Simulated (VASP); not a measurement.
# CoO (Fm-3m) in VASP: further runs

CoO is run at these levels: r2SCAN+U; tasks: single point.

Everything below comes from runs of VASP 6.6.1. Logs are shortened: lines on timing, memory, paths and dates and some standing lists are left out, and cuts for length are marked.

**1. The cell of the first run**

The structure is cubic, space group Fm-3m (No. 225). The conventional cell has a = 4.263 Å, b = 4.263 Å, c = 4.263 Å, α = 90.00°, β = 90.00°, γ = 90.00°. Within 2.8 Å of Co (site symmetry m-3m) lie 6 O at 2.13 Å. O (site symmetry m-3m) has 6 Co at 2.13 Å within 2.8 Å.

**2. Single point, r2SCAN+U, collinear spin, ferromagnetic start**

POSCAR reads:

```
CoO
1.0
    0.0000000000      2.1315016600      2.1315016600
    2.1315016600      0.0000000000      2.1315016600
    2.1315016600      2.1315016600      0.0000000000
Co O
1 1
Direct
    0.0000000000      0.0000000000      0.0000000000
    0.5000000000      0.5000000000      0.5000000000
```

INCAR.step1 reads:

```
PREC     = Accurate       # precision mode
ENCUT    = 660            # plane-wave cutoff, eV
ISMEAR   = 0              # smearing method
SIGMA    = 0.05           # smearing width, eV
LREAL    = F              # projectors in reciprocal space
LASPH    = T              # aspherical terms in the spheres
NELM     = 200            # most SCF steps
ISPIN    = 2              # spin polarisation
MAGMOM   = 2.94 0.08      # initial moments
LMAXMIX  = 4              # l up to which the mixer works
LDAU     = T              # DFT+U
LDAUTYPE = 2            
LDAUL    = 2 -1           # shell
LDAUU    = 4 0            # U, eV
LDAUJ    = 0 0          
NBANDS   = 18             # bands
GGA      = PE             # functional
ALGO     = Normal         # electronic algorithm
EDIFF    = 1E-5           # SCF threshold, eV
LWAVE    = T              # write WAVECAR
LCHARG   = F              # write CHGCAR
GGA_COMPAT= F
```

INCAR.step2 reads:

```
PREC     = Accurate       # precision mode
ENCUT    = 660            # plane-wave cutoff, eV
EDIFF    = 1E-6           # SCF threshold, eV
ISMEAR   = 0              # smearing method
SIGMA    = 0.05           # smearing width, eV
LREAL    = F              # projectors in reciprocal space
LASPH    = T              # aspherical terms in the spheres
NELM     = 200            # most SCF steps
ALGO     = Normal         # electronic algorithm
ISIF     = 2              # what is computed and relaxed
LWAVE    = F              # write WAVECAR
LCHARG   = F              # write CHGCAR
ISPIN    = 2              # spin polarisation
MAGMOM   = 2.94 0.08      # initial moments
LORBIT   = 11             # projections on sites
LMAXMIX  = 4              # l up to which the mixer works
LDAU     = T              # DFT+U
LDAUTYPE = 2            
LDAUL    = 2 -1           # shell
LDAUU    = 4 0            # U, eV
LDAUJ    = 0 0          
LDAUPRINT= 1            
METAGGA  = R2SCAN         # meta-GGA
LMIXTAU  = T            
NBANDS   = 18             # bands
ISTART   = 1            
GGA_COMPAT= F
```

KPOINTS reads:

```
Automatic mesh
0
Gamma
  8 8 8
```

Potentials or basis: VASP PAW PBE potentials, release 64 (Co, O).

Command:

```console
cat potpaw_PBE.64/Co/POTCAR potpaw_PBE.64/O/POTCAR > POTCAR
cp INCAR.step1 INCAR
mpirun -np 1 vasp_std > vasp.out
cp INCAR.step2 INCAR
mpirun -np 1 vasp_std > vasp.out
```

OUTCAR:

```text
PREC = Accurate
   ENCUT = 660
   EDIFF = 1E-6
   ISMEAR = 0
   LREAL = F
   LASPH = T
   NELM = 200
   ISIF = 2
   ISPIN = 2
   LORBIT = 11
   METAGGA = R2SCAN
   ISTART = 1

 ion  position               nearest neighbor table
   1  0.000  0.000  0.000-   2 2.13   2 2.13   2 2.13   2 2.13   2 2.13   2 2.13
   2  0.500  0.500  0.500-   1 2.13   1 2.13   1 2.13   1 2.13   1 2.13   1 2.13

  LATTYP: Found a face centered cubic cell.
 ALAT       =     4.2630033200

  Lattice vectors:

 A1 = (   0.0000000000,   2.1315016600,   2.1315016600)
 A2 = (   2.1315016600,   0.0000000000,   2.1315016600)
 A3 = (   2.1315016600,   2.1315016600,   0.0000000000)

Analysis of symmetry for initial positions (statically):
=====================================================================
 Subroutine PRICEL returns:
 Original cell was already a primitive cell.

 Routine SETGRP: Setting up the symmetry group for a
 face centered cubic supercell.

 Subroutine GETGRP returns: Found 48 space group operations
 (whereof 48 operations were pure point group operations)
 out of a pool of 48 trial point group operations.

The static configuration has the point symmetry O_h .

Analysis of symmetry for dynamics (positions and initial velocities):
=====================================================================
 Subroutine PRICEL returns:
 Original cell was already a primitive cell.

 Routine SETGRP: Setting up the symmetry group for a
 face centered cubic supercell.

 Subroutine GETGRP returns: Found 48 space group operations
 (whereof 48 operations were pure point group operations)
 out of a pool of 48 trial point group operations.

The dynamic configuration has the point symmetry O_h .

Analysis of structural, dynamic, and magnetic symmetry:
=====================================================================
 Subroutine PRICEL returns:
 Original cell was already a primitive cell.

 Routine SETGRP: Setting up the symmetry group for a
 face centered cubic supercell.

 Subroutine GETGRP returns: Found 48 space group operations
 (whereof 48 operations were pure point group operations)
 out of a pool of 48 trial point group operations.

The overall configuration has the point symmetry O_h .

 Subroutine INISYM returns: Found 48 space group operations
 (whereof 48 operations are pure point group operations),
 and found     1 'primitive' translations

----------------------------------------------------------------------------------------

                                     Primitive cell

  volume of cell :      19.3681

  direct lattice vectors                    reciprocal lattice vectors
     0.000000000  2.131501660  2.131501660    -0.234576407  0.234576407  0.234576407
     2.131501660  0.000000000  2.131501660     0.234576407 -0.234576407  0.234576407
     2.131501660  2.131501660  0.000000000     0.234576407  0.234576407 -0.234576407

  length of vectors
     3.014398556  3.014398556  3.014398556     0.406298254  0.406298254  0.406298254

  position of ions in fractional coordinates (direct lattice)
     0.000000000  0.000000000  0.000000000
     0.500000000  0.500000000  0.500000000

  ion indices of the primitive-cell ions
   primitive index   ion index
                 1           1
                 2           2

----------------------------------------------------------------------------------------

 KPOINTS: Automatic mesh

Automatic generation of k-mesh.
[... 59 lines left out ...]
   ICHARG =      0    charge: 1-file 2-atom 10-const
   ISPIN  =      2    spin polarized calculation?
   LNONCOLLINEAR =      F non collinear calculations
   LSORBIT =      F    spin-orbit coupling
   LASPH  =      T    aspherical Exc in radial PAW
   ENCUT  =  660.0 eV  48.51 Ry    6.96 a.u.   6.31  6.31  6.31*2*pi/ulx,y,z
   NELM   =    200;   NELMIN=  2; NELMDL=  0     # of ELM steps
   EDIFF  = 0.1E-05   stopping-criterion for ELM
   LREAL  =      F    real-space projection
   EDIFFG = 0.1E-04   stopping-criterion for IOM
   NSW    =      0    number of steps for IOM
[... 50 lines left out ...]
  o =  0.6603  v =  0.0000  0.0000  0.0000  0.0000  0.0000  1.0000  0.0000  0.0000  0.0000  0.0000      0.0000  0.0000  0.0000  0.0000  0.0000  0.0000  0.0000  0.0000  0.0000  0.0000
  o =  0.6603  v =  0.0000  0.0000  0.0000  0.0000  0.0000  0.0000  0.9996 -0.0000  0.0294  0.0000      0.0000  0.0000  0.0000  0.0000  0.0000  0.0000  0.0000  0.0000  0.0000  0.0000
  o =  0.6603  v =  0.0000  0.0000  0.0000  0.0000  0.0000  0.0000  0.0294  0.0000 -0.9996 -0.0000      0.0000  0.0000  0.0000  0.0000  0.0000  0.0000  0.0000  0.0000  0.0000  0.0000
  o =  0.9725  v =  0.0000  0.1810  0.0000 -0.9835 -0.0000  0.0000  0.0000  0.0000  0.0000  0.0000      0.0000  0.0000  0.0000  0.0000  0.0000  0.0000  0.0000  0.0000  0.0000  0.0000
  o =  0.9725  v =  0.0000 -0.9835  0.0000 -0.1810 -0.0000  0.0000  0.0000  0.0000  0.0000  0.0000      0.0000  0.0000  0.0000  0.0000  0.0000  0.0000  0.0000  0.0000  0.0000  0.0000
  o =  0.9725  v =  1.0000  0.0000  0.0000  0.0000  0.0000  0.0000  0.0000  0.0000  0.0000  0.0000      0.0000  0.0000  0.0000  0.0000  0.0000  0.0000  0.0000  0.0000  0.0000  0.0000
  o =  1.0169  v =  0.0000 -0.0000  0.0171 -0.0000  0.9999  0.0000  0.0000  0.0000  0.0000  0.0000      0.0000  0.0000  0.0000  0.0000  0.0000  0.0000  0.0000  0.0000  0.0000  0.0000
  o =  1.0169  v =  0.0000 -0.0000 -0.9999 -0.0000  0.0171  0.0000  0.0000  0.0000  0.0000  0.0000      0.0000  0.0000  0.0000  0.0000  0.0000  0.0000  0.0000  0.0000  0.0000  0.0000

 number of electron      14.9999998 magnetization       3.0000000

 Free energy of the ion-electron system (eV)
  ---------------------------------------------------
  ext. energy  EPLUGINS =         0.00000000
  ---------------------------------------------------
  free energy    TOTEN  =       -19.08930675 eV

  energy without entropy =      -19.08168714  energy(sigma->0) =      -19.08549695

 E-fermi :   7.1127     XC(G=0): -13.0629

 val. band max:        7.1062109526   @ k =   0.3750   0.0000   0.0000
 cond. band min:       7.1142836668   @ k =  -0.2500   0.2500   0.0000
 fundamental gap:      0.0080727142
 Fermi energy:         7.1127226095

 spin component 1

 k-point     1 :       0.0000    0.0000    0.0000
  band No.  band energies     occupation
      1     -13.3692      1.00000
      2       1.5917      1.00000
      3       1.5917      1.00000
      4       2.2811      1.00000
      5       2.2811      1.00000
      6       2.2811      1.00000
[... 1001 lines left out ...]
     17      37.2943      0.00000
     18      39.2195      0.00000

 [... further k-points ...]
[... 5 lines left out ...]
  --------------------------------------------------------------------------------------
  -------------------------------------------------------------------------------------
  Total       -0.9711275     -0.9711275     -0.9711275      0.0000000     -0.0000000      0.0000000
  in kB      -80.3340807    -80.3340807    -80.3340807      0.0000000     -0.0000000      0.0000000
  external PRESSURE =     -80.3340807 kB  Pullay stress =       0.0000000 kB

 VOLUME and BASIS-vectors are now :
 -----------------------------------------------------------------------------
  energy-cutoff  :      660.00
  volume of cell :       19.37
      direct lattice vectors                 reciprocal lattice vectors
     0.000000000  2.131501660  2.131501660    -0.234576407  0.234576407  0.234576407
     2.131501660  0.000000000  2.131501660     0.234576407 -0.234576407  0.234576407
     2.131501660  2.131501660  0.000000000     0.234576407  0.234576407 -0.234576407

 POSITION                                       TOTAL-FORCE (eV/Angst)
 -----------------------------------------------------------------------------------
      0.00000      0.00000      0.00000        -0.000000     -0.000000     -0.000000
      2.13150      2.13150      2.13150         0.000000      0.000000      0.000000
 -----------------------------------------------------------------------------------
    total drift:                                0.000000      0.000000      0.000000

  FREE ENERGIE OF THE ION-ELECTRON SYSTEM (eV)
  ---------------------------------------------------
  free  energy   TOTEN  =       -19.0893067516 eV

  energy  without entropy=      -19.0816871448  energy(sigma->0) =      -19.08549695

 total charge

# of ion       s       p       d       tot
------------------------------------------
    1        0.296   0.367   7.122   7.785
    2        1.551   3.491   0.000   5.042
--------------------------------------------------
tot          1.847   3.857   7.122  12.826

 magnetization (x)

# of ion       s       p       d       tot
------------------------------------------
    1        0.025   0.021   2.756   2.801
    2        0.022   0.198   0.000   0.219
--------------------------------------------------
tot          0.046   0.218   2.756   3.020
```

Wall time 2.2 min (1 thread of Intel Xeon 8481C, shared host); peak memory 0.2 GiB.

Results:

| Quantity | Value |
| --- | --- |
| Free energy | -19.0893 eV |
| Pressure | -8.0 GPa |
| Band gap on the k mesh | zero (filled and empty bands overlap) |
| Net moment | 3.00 μB per cell |
| Site moments | Co +2.80; O +0.22 μB |
| Valence electrons inside the program's atomic spheres | Co 7.79; O 5.04 |

Eigenvalues of the final occupation matrices:
| site | spin | trace | eigenvalues |
| --- | --- | --- | --- |
| site 1 d | 1 | 4.95 | 0.97 0.97 0.97 1.02 1.02 |
| site 1 d | 2 | 2.19 | 0.11 0.11 0.66 0.66 0.66 |

Caveat: the cell stands under tension; the PAW data sets were made with another functional, which shifts forces and pressure a little; a cell with one magnetic atom can't hold antiferromagnetic order, which such compounds often take. The state reached can hang on the start; a lower one may exist.

[end of part 1 of 2]
